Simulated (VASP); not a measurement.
MgS: single point with r2SCAN

The system is MgS.

```
Mg S
1.0
     0.00000    2.57677    2.57677
     2.57677    0.00000    2.57677
     2.57677    2.57677    0.00000
Mg S
1 1
Direct
  0.00000 0.00000 0.00000
  0.50000 0.50000 0.50000
```

This cell differs from its parent crystal: strained cell.

```yaml
Program: VASP 6.6.1
Task: single point
Functional: r2SCAN
Potentials_or_basis: VASP PAW PBE potentials, release 64 (Mg, S)
Cutoff: 660 eV
k_mesh: 6 × 6 × 6
Occupations: gaussian, width 0.02 eV
Spin: no spin polarisation
Dipole_correction: no
Further_INCAR_settings: ALGO = Normal; EDIFF = 1e-06; NBANDS = 11
```

```yaml
Pressure: 2.0 GPa
Band_gap_on_the_k_mesh: 3.49 eV (least direct gap 4.86 eV)
```

Levels at points of the mesh, in eV from the valence-band top:
```tsv
k point	band 2	band 3	band 4	band 5	band 6	band 7
(0.00, 0.00, 0.00)	0.00	0.00	0.00	4.86	8.51	8.51
(0.50, 0.00, 0.00)	-5.04	-0.66	-0.66	5.26	7.53	7.53
(0.50, 0.50, 0.00)	-4.43	-1.80	-1.80	3.49	4.83	13.45
```

Wall time 40 s on 1 thread of Intel(R) Xeon(R) Processor (Emerald Rapids), on a shared host, peak memory 0.19 GiB.

Caveat: the cell differs from its parent crystal (strained cell); the PAW data sets were made with another functional, which shifts forces and pressure a little. A k mesh can miss the band edges.
